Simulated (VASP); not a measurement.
Wanted: the native input for a VASP 6.6.1 run.

```yaml
Task: single point
Functional: PBE
Potentials_or_basis: VASP PAW PBE potentials, release 64 (Pt, Se)
Cutoff: 520 eV
k_mesh: 12 × 12 × 1
Occupations: gaussian, width 0.01 eV
Spin: non-collinear spin, zero start, spin-orbit coupling
Starting_moments: "[[0.0, 0.0, 0.0], [0.0, 0.0, 0.0], [0.0, 0.0, 0.0]] μB"
Dipole_correction: yes
Further_INCAR_settings: ALGO = Normal; EDIFF = 1e-06; NBANDS = 35
```

The structure of PtSe2 lies in POSCAR:

```
PtSe2
1.0
    3.7027862523      0.0000000000      0.0000000000
   -1.8513931261      3.2067069593      0.0000000000
    0.0000000000      0.0000000000     30.0620632936
Pt Se
1 2
Direct
    0.0000000000      0.0000000000      0.2993806484
    0.3333333333      0.6666666667      0.3432360092
    0.6666666667      0.3333333333      0.2555252876
```

The input as run:

INCAR

```
SYSTEM = PtSe2
  PREC = Accurate
  ENCUT = 520
  EDIFF = 1E-6
  ISMEAR = 0
  SIGMA = 0.01
  LREAL = .False.
  LASPH = .True.
  NELM = 150
  ALGO = Normal
  ISIF = 2
  LWAVE = .False.
  LCHARG = .False.
  LNONCOLLINEAR = .True.
  MAGMOM = 0 0 0 0 0 0 0 0 0
  LORBIT = 11
  LSORBIT = .True.
  GGA_COMPAT = .False.
  LORBMOM = .True.
  LMAXMIX = 4
  LDIPOL = .True.
  IDIPOL = 3
  DIPOL = 0.5 0.5 0.299
  GGA = PE
  NBANDS = 35
```

KPOINTS

```
Automatic mesh
0
Gamma
  12 12 1
  0 0 0
```

Potentials or basis: VASP PAW PBE potentials, release 64 (Pt, Se).

Run with:

```bash
$ cat potpaw_PBE.64/Pt/POTCAR potpaw_PBE.64/Se/POTCAR > POTCAR
$ mpirun -np 1 vasp_ncl > vasp.out
```

It gave:

| Item | Value |
| --- | --- |
| Largest force | 0.206 eV/Å |
| Net moment | 0.00 μB per cell |
| Valence electrons inside the program's atomic spheres | Pt 9.38; Se 3.79 |

It took 7.8 min on 1 thread of AMD EPYC 9R45 96-Core Processor (Zen 5), on a shared host, peak memory 1.2 GiB.
